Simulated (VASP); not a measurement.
Cu19Au: single point with LDA

Cu19Au, a slab with vacuum:

```
Cu Au
1.0
     4.97511    0.00000    0.00000
    -2.48756    4.30857    0.00000
     0.00000    0.00000   20.12436
Cu Au
19 1
Direct
  0.00000 0.00000 0.29980
  0.99994 0.49997 0.29997
  0.50003 0.00006 0.29997
  0.50003 0.49997 0.29997
  0.33323 0.16661 0.39938
  0.33333 0.66667 0.39938
  0.83339 0.16661 0.39938
  0.83339 0.66677 0.39938
  0.66667 0.33333 0.49913
  0.66655 0.83327 0.49918
  0.16673 0.33345 0.49918
  0.16673 0.83327 0.49918
  0.99800 0.49900 0.59881
  0.00000 0.00000 0.59918
  0.50100 0.49900 0.59881
  0.50100 0.00200 0.59881
  0.33327 0.16664 0.70055
  0.83336 0.66673 0.70055
  0.83336 0.16664 0.70055
  0.33333 0.66667 0.70875
```

```
Program                : VASP 6.6.1
Task                   : single point
Functional             : LDA
Potentials or basis    : VASP PAW LDA potentials, release 64 (Cu, Au)
Cutoff                 : 520 eV
k mesh                 : 6 × 6 × 1
Occupations            : methfessel-paxton, width 0.1 eV
Spin                   : no spin polarisation
Dipole correction      : yes
Further INCAR settings : ALGO = Normal; EDIFF = 1e-06; NBANDS = 126; NELMDL = -8
```

```
Largest force          : 0.036 eV/Å
Band gap on the k mesh : zero (bands 110 and 111 overlap by 0.51 eV)
```

Forces in eV/Å, atoms in the order of the input:
```
Cu   0.000  0.000 -0.029
Cu   0.000  0.000 -0.032
Cu   0.000  0.000 -0.032
Cu   0.000  0.000 -0.032
Cu   0.001  0.001  0.000
Cu   0.000  0.000  0.001
Cu  -0.001  0.001  0.000
Cu   0.000 -0.001  0.000
Cu   0.000  0.000 -0.003
Cu   0.001  0.001  0.003
Cu   0.000 -0.001  0.003
Cu  -0.001  0.001  0.003
Cu  -0.002 -0.001 -0.003
Cu   0.000  0.000 -0.003
Cu   0.002 -0.001 -0.003
Cu   0.000  0.003 -0.003
Cu   0.002  0.001  0.036
Cu   0.000 -0.002  0.036
Cu  -0.002  0.001  0.036
Au   0.000  0.000  0.024
```

Levels at points of the mesh, in eV from the Fermi level:
| k point | band 108 | band 109 | band 110 | band 111 | band 112 | band 113 |
| --- | --- | --- | --- | --- | --- | --- |
| (0.00, 0.00, 0.00) | -0.45 | -0.41 | 0.51 | 0.55 | 0.55 | 1.14 |
| (0.50, 0.00, 0.00) | -0.52 | -0.12 | -0.08 | 0.29 | 0.41 | 1.23 |

Wall time 28 min on 1 thread of Oxide Virtual Turin-like Processor, with other jobs on the host, peak memory 0.53 GiB.

Caveat: spin-orbit coupling is left out, which moves the levels of the heavy elements.
